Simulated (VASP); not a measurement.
A run of VASP 6.6.1 is set up as follows.

INCAR

```
SYSTEM = AlO2
PREC = Accurate
ENCUT = 600
EDIFF = 1E-6
ISMEAR = 0
SIGMA = 0.1
LREAL = .FALSE.
LASPH = .TRUE.
NELM = 150
ALGO = Normal
ISIF = 3
LWAVE = .FALSE.
LCHARG = .FALSE.
ISPIN = 2
MAGMOM = 0 0 0.46 0.46 0.46 0.46
LORBIT = 11
GGA = PE
IBRION = 2
NSW = 100
EDIFFG = -0.01
```

KPOINTS

```
regular mesh
0
G
  10 10 10
  0 0 0
```

POSCAR

```
AlO2
1.0
    4.0795943433      0.0000000000      0.0000000000
    0.0000000000      4.0795943433      0.0000000000
    0.0000000000      0.0000000000      4.0795943433
Al O
2 4
Direct
    0.0000000000      0.0000000000      0.0000000000
    0.5000000000      0.5000000000      0.5000000000
    0.2500000000      0.2500000000      0.2500000000
    0.2500000000      0.7500000000      0.7500000000
    0.7500000000      0.7500000000      0.2500000000
    0.7500000000      0.2500000000      0.7500000000
```

Potentials or basis: VASP PAW PBE potentials, release 64 (Al, O).

The run is started by

```console
$ cat potpaw_PBE.64/Al/POTCAR potpaw_PBE.64/O/POTCAR > POTCAR
$ mpirun -np 1 vasp_std > vasp.out
```

Q: Predict the band gap on the k mesh.

A: Zero (filled and empty bands overlap).

Q: Predict the site moments.

A: Al -0.01; O +0.42 μB.

Q: Estimate the net moment.

A: 2.00 μB per cell.

Final structure:
```
Al O
1.0
     4.07959    0.00000    0.00000
     0.00000    4.07959    0.00000
     0.00000    0.00000    4.07959
Al O
2 4
Direct
  0.00000 0.00000 0.00000
  0.50000 0.50000 0.50000
  0.25000 0.25000 0.25000
  0.25000 0.75000 0.75000
  0.75000 0.75000 0.25000
  0.75000 0.25000 0.75000
```

Caveat: the relaxation stopped at its first step, so nothing moved.

Run time: the PBE cell relaxation behind this (6 atoms in its input) needed 68 s of wall time on one MPI rank of Intel Xeon 6975P-C (Granite Rapids). The host was shared with other jobs.
